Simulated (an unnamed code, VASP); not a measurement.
Two plane-wave programs on BN

```xyz
2
Lattice="0.0000 1.7153 1.7153 1.7153 0.0000 1.7153 1.7153 1.7153 0.0000" Properties=species:S:1:pos:R:3 pbc="T T T"
B     0.0000    0.0000    0.0000
N     2.5730    2.5730    2.5730
```

Alike in both runs: task single point; functional LDA; k mesh 12 × 12 × 12; occupations gaussian, width 0.05 eV; no spin polarisation.

|  | VASP | unnamed code |
| --- | --- | --- |
| version | VASP 6.6.1 | unnamed code |
| potentials or method | VASP PAW LDA potentials, release 64 (B, N) | scalar-relativistic, plane waves, PAW |
| plane-wave cutoff (eV) | 600 | 520 |
| valence electrons in the cell | 8 | 8 |

VASP gave:

```
gap on the k mesh at the Fermi level (eV) : 4.52
least direct gap on the mesh (eV)         : 9.43
```

Estimate the unnamed code's values.

gap on the k mesh at the Fermi level (eV): 4.53; least direct gap on the mesh (eV): 9.44.

The unnamed code warns that its potentials were made for another functional, while VASP's fit it. LDA's correlation is that of Perdew and Zunger in VASP and of Perdew and Wang (1992) in the unnamed code.

Cost of the runs:

- unnamed code: 2.1 s of wall time on 1 thread of an Arm Neoverse N1, started by `dft run input.yaml --threads 1 --pin off --max-ram 2048MiB --backend cpu --events-out ev --progress --plain --runs-dir out`.

Each run was timed once on a shared host, so it is rough. A time includes anything else that the run computed. The unnamed code was a development build. These times show the scale of the cost.
